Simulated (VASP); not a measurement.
# MoS2 (P6_3/mmc) in VASP: single point with LDA

Aim: the single point of MoS2 with LDA.

Everything below comes from runs of VASP 6.6.1. Logs are shortened: lines on timing, memory, paths and dates and some standing lists are left out, and cuts for length are marked.

### Step 1. The cell of the first run

Symmetry: P6_3/mmc, No. 194, hexagonal system. The conventional cell has a = 3.184 Å, b = 3.184 Å, c = 12.991 Å, α = 90.00°, β = 90.00°, γ = 120.00°. Within 3.2 Å of Mo (site symmetry -6m2) lie 6 S at 2.40 Å and 6 Mo at 3.18 Å. Within 3.2 Å of S (site symmetry 3m) lie 3 Mo at 2.40 Å and 7 S at 3.07 to 3.18 Å.

### Step 2. Single point, LDA (strained cell)

The input, INCAR:

```
SYSTEM = MoS2
PREC     = Accurate       ! precision mode
ENCUT    = 500            ! plane-wave cutoff, eV
EDIFF    = 1E-6           ! SCF threshold, eV
ISMEAR   = 0              ! smearing method
SIGMA    = 0.02           ! smearing width, eV
LREAL    = .FALSE.        ! projectors in reciprocal space
LASPH    = .TRUE.         ! aspherical terms in the spheres
NELM     = 120            ! most SCF steps
ALGO     = Normal         ! electronic algorithm
ISIF     = 2              ! what is computed and relaxed
LWAVE    = .FALSE.        ! write WAVECAR
LCHARG   = .TRUE.         ! write CHGCAR
GGA      = CA             ! functional
LELF     = .TRUE.         ! ELF
LVHAR    = .TRUE.       
NBANDS   = 35             ! bands
GGA_COMPAT= .FALSE.
```

The input, KPOINTS:

```
Automatic mesh
0
G
  12 12 2
  0 0 0
```

The input, POSCAR:

```
MoS2
1.0
    3.1844490955      0.0000000029      0.0000000000
   -1.5922245503      2.7578138123      0.0000000000
    0.0000000000      0.0000000000     12.9905808517
Mo S
2 4
Direct
    0.6666666667      0.3333333333      0.2500000000
    0.3333333333      0.6666666667      0.7500000000
    0.6666666667      0.3333333333      0.6318146204
    0.3333333333      0.6666666667      0.3681853796
    0.6666666667      0.3333333333      0.8681853796
    0.3333333333      0.6666666667      0.1318146204
```

Potentials or basis: VASP PAW LDA potentials, release 64 (Mo_sv, S).

Command:

```console
$ cat potpaw_LDA.64/Mo_sv/POTCAR potpaw_LDA.64/S/POTCAR > POTCAR
$ mpirun -np 1 vasp_std > vasp.out
```

OUTCAR:

```text
SYSTEM = MoS2
   PREC = Accurate
   ENCUT = 500
   EDIFF = 1E-6
   ISMEAR = 0
   LREAL = .FALSE.
   LASPH = .TRUE.
   NELM = 120
   ISIF = 2
   GGA = CA

 ion  position               nearest neighbor table
   1  0.667  0.333  0.250-   4 2.40   6 2.40   4 2.40   6 2.40   4 2.40   6 2.40
   2  0.333  0.667  0.750-   3 2.40   5 2.40   3 2.40   5 2.40   3 2.40   5 2.40
   3  0.667  0.333  0.632-   2 2.40   2 2.40   2 2.40
   4  0.333  0.667  0.368-   1 2.40   1 2.40   1 2.40
   5  0.667  0.333  0.868-   2 2.40   2 2.40   2 2.40
   6  0.333  0.667  0.132-   1 2.40   1 2.40   1 2.40

  LATTYP: Found a hexagonal cell.
 ALAT       =     3.1844490955
 C/A-ratio  =     4.0793809108

  Lattice vectors:

 A1 = (   3.1844490955,   0.0000000029,   0.0000000000)
 A2 = (  -1.5922245503,   2.7578138123,   0.0000000000)
 A3 = (   0.0000000000,   0.0000000000,  12.9905808517)

Analysis of symmetry for initial positions (statically):
=====================================================================
 Subroutine PRICEL returns:
 Original cell was already a primitive cell.

 Routine SETGRP: Setting up the symmetry group for a
 hexagonal supercell.

 Subroutine GETGRP returns: Found 24 space group operations
 (whereof 12 operations were pure point group operations)
 out of a pool of 24 trial point group operations.

The static configuration has the point symmetry D_3d.
 The point group associated with its full space group is D_6h.

Analysis of symmetry for dynamics (positions and initial velocities):
=====================================================================
 Subroutine PRICEL returns:
 Original cell was already a primitive cell.

 Routine SETGRP: Setting up the symmetry group for a
 hexagonal supercell.

 Subroutine GETGRP returns: Found 24 space group operations
 (whereof 12 operations were pure point group operations)
 out of a pool of 24 trial point group operations.

The dynamic configuration has the point symmetry D_3d.
 The point group associated with its full space group is D_6h.

 Subroutine INISYM returns: Found 24 space group operations
 (whereof 12 operations are pure point group operations),
 and found     1 'primitive' translations

----------------------------------------------------------------------------------------

                                     Primitive cell

  volume of cell :     114.0848

  direct lattice vectors                    reciprocal lattice vectors
[... 98 lines left out ...]
   NSW    =      0    number of steps for IOM
   IBRION =     -1    ionic relax: 0-MD 1-quasi-New 2-CG
   NFREE  =      0    steps in history (QN), initial steepest desc. (CG)
   ISIF   =      2    stress and relaxation
   ISYM   =      2    0-nonsym 1-usesym 2-fastsym
   POTIM  = 0.5000    time-step for ionic-motion
   TEBEG  =    0.0;   TEEND  =   0.0 temperature during run
   PSTRESS=    0.0 pullay stress
   NELECT =      52.0000    total number of electrons
   NUPDOWN=      -1.0000    fix difference up-down
   EMIN   =  10.00;   EMAX   =-10.00  energy-range for DOS
   EFERMI =   0.00;   METHOD = LEGACY
   ISMEAR =     0;   SIGMA  =   0.02  broadening in eV -4-tet -1-fermi 0-gaus
   EFERMI_NEDOS =   21; number of points for ismear=-14 and -15
   IALGO  =     38    algorithm
   IMIX   =      4    mixing-type and parameters
     AMIX     =   0.40;   BMIX     =  1.00
     AMIX_MAG =   1.60;   BMIX_MAG =  1.00
  volume/ion in A,a.u.               =      19.01       128.31
  Fermi-wavevector in a.u.,A,eV,Ry     =   1.259892  2.380851 21.596908  1.587328
  Thomas-Fermi vector in A             =   2.393429
   LORBIT       =      0    0 simple, 1 ext, 2 COOP (PROOUT), +10 PAW based schemes
   GGA     = CA    functional components
   LHFCALC =     F    Hartree Fock is set to
   AEXX    =    0.0000 exact exchange contribution
   IVDW    =     0    specifies the selected vdW correction
   LEPSILON=     F    determine dielectric tensor
   LRPA    =     F    only Hartree local field effects (RPA)
 non-spin polarized calculation
 Gauss-broadening in eV      SIGMA  =   0.02
  energy-cutoff  :      500.00
  volume of cell :      114.08
 maximum number of plane-waves:      2919
 NGX is ok and might be reduce to    24

 number of electron      51.9999998 magnetization

 Free energy of the ion-electron system (eV)
  ---------------------------------------------------
  ext. energy  EPLUGINS =         0.00000000
  ---------------------------------------------------
  free energy    TOTEN  =       -48.82582030 eV

  energy without entropy =      -48.82582030  energy(sigma->0) =      -48.82582030

 E-fermi :   6.7262     XC(G=0): -10.6829

 val. band max:        6.4901862815   @ k =   0.0000   0.0000   0.0000
 cond. band min:       7.4583004137   @ k =   0.3333   0.3333   0.0000
 fundamental gap:      0.9681141322
 Fermi energy:         6.7262090584

 k-point     1 :       0.0000    0.0000    0.0000
  band No.  band energies     occupation
      1     -54.6062      2.00000
      2     -54.6062      2.00000
      3     -28.9551      2.00000
      4     -28.9551      2.00000
      5     -28.7425      2.00000
      6     -28.7425      2.00000
[... 901 lines left out ...]
     34      10.0672      0.00000
     35      13.2687      0.00000

 [... further k-points ...]

------------------------ aborting loop because EDIFF is reached ----------------------------------------

  FORCE on cell =-STRESS in cart. coord.  units (eV):
  Direction    XX          YY          ZZ          XY          YZ          ZX
  --------------------------------------------------------------------------------------
  -------------------------------------------------------------------------------------
  Total       -3.8138395     -3.8138395     -1.0990348      0.0000000      0.0000000     -0.0000000
  in kB      -53.5605676    -53.5605676    -15.4345576      0.0000000      0.0000000     -0.0000000
  external PRESSURE =     -40.8518976 kB  Pullay stress =       0.0000000 kB

 VOLUME and BASIS-vectors are now :
 -----------------------------------------------------------------------------
  energy-cutoff  :      500.00
  volume of cell :      114.08
      direct lattice vectors                 reciprocal lattice vectors
     3.184449096  0.000000003  0.000000000     0.314026059  0.181303030  0.000000000
    -1.592224550  2.757813812  0.000000000    -0.000000000  0.362606060  0.000000000
     0.000000000  0.000000000 12.990580852     0.000000000  0.000000000  0.076978852

 POSITION                                       TOTAL-FORCE (eV/Angst)
 -----------------------------------------------------------------------------------
      1.59222      0.91927      3.24765        -0.000000      0.000000      0.000000
     -0.00000      1.83854      9.74294         0.000000     -0.000000      0.000000
      1.59222      0.91927      8.20764         0.000000      0.000000     -0.016260
     -0.00000      1.83854      4.78294         0.000000     -0.000000      0.016260
      1.59222      0.91927     11.27823        -0.000000      0.000000      0.016260
     -0.00000      1.83854      1.71235         0.000000     -0.000000     -0.016260
 -----------------------------------------------------------------------------------
    total drift:                               -0.000000      0.000000     -0.000000

  FREE ENERGIE OF THE ION-ELECTRON SYSTEM (eV)
  ---------------------------------------------------
  free  energy   TOTEN  =       -48.8258203049 eV

  energy  without entropy=      -48.8258203049  energy(sigma->0) =      -48.82582030
```

OSZICAR:

```text
N       E                     dE             d eps       ncg     rms          rms(c)
DAV:   1     0.446954452890E+03    0.44695E+03   -0.28310E+04  2964   0.136E+03
DAV:   2    -0.263884894406E+02   -0.47334E+03   -0.45760E+03  3122   0.368E+02
DAV:   3    -0.513318754931E+02   -0.24943E+02   -0.24452E+02  3284   0.764E+01
DAV:   4    -0.518469659235E+02   -0.51509E+00   -0.51384E+00  3143   0.110E+01
DAV:   5    -0.518570949565E+02   -0.10129E-01   -0.10128E-01  3149   0.157E+00    0.353E+01
DAV:   6    -0.495785238203E+02    0.22786E+01   -0.12281E+01  2969   0.236E+01    0.117E+01
DAV:   7    -0.491341754807E+02    0.44435E+00   -0.47455E+00  2968   0.150E+01    0.876E+00
DAV:   8    -0.488287567067E+02    0.30542E+00   -0.71363E-01  3043   0.608E+00    0.221E+00
DAV:   9    -0.488301460097E+02   -0.13893E-02   -0.60417E-02  3002   0.116E+00    0.855E-01
DAV:  10    -0.488261110851E+02    0.40349E-02   -0.19827E-02  2919   0.986E-01    0.318E-01
DAV:  11    -0.488259689998E+02    0.14209E-03   -0.11991E-03  2927   0.206E-01    0.138E-01
DAV:  12    -0.488258476817E+02    0.12132E-03   -0.21642E-04  3025   0.823E-02    0.101E-01
DAV:  13    -0.488258200217E+02    0.27660E-04   -0.17376E-04  3032   0.686E-02    0.138E-02
DAV:  14    -0.488258202770E+02   -0.25527E-06   -0.10269E-05  2569   0.183E-02    0.171E-02
DAV:  15    -0.488258203049E+02   -0.27984E-07   -0.34826E-07  1573   0.347E-03
   1 F= -.48825820E+02 E0= -.48825820E+02  d E =-.128892E-64
```

It took 2.9 min on 1 thread of Intel Xeon 8481C, shared host; peak memory 0.25 GiB.

Results:

- Free energy: -48.8258 eV
- Pressure: -4.1 GPa
- Largest force: 0.016 eV/Å
- Band gap on the k mesh: 0.97 eV (least direct gap 1.59 eV)

Forces in eV/Å, atoms in the order of the input:
```
Mo   0.000  0.000  0.000
Mo   0.000  0.000  0.000
S    0.000  0.000 -0.016
S    0.000  0.000  0.016
S    0.000  0.000  0.016
S    0.000  0.000 -0.016
```

Levels at points of the mesh, in eV from the valence-band top:
```
           k point  band 24  band 25  band 26  band 27  band 28  band 29
(0.00, 0.00, 0.00)    -1.42    -0.92     0.00     2.16     2.16     2.17
(0.50, 0.00, 0.00)    -1.59    -1.28    -1.21     1.59     1.61     2.06
(0.00, 0.00, 0.50)    -2.22    -0.27    -0.27     2.16     2.16     2.16
(0.50, 0.00, 0.50)    -1.64    -1.24    -1.24     1.60     1.60     2.14
```

Caveat: the cell differs from its parent crystal (strained cell); the cell stands under tension. A k mesh can miss the band edges.
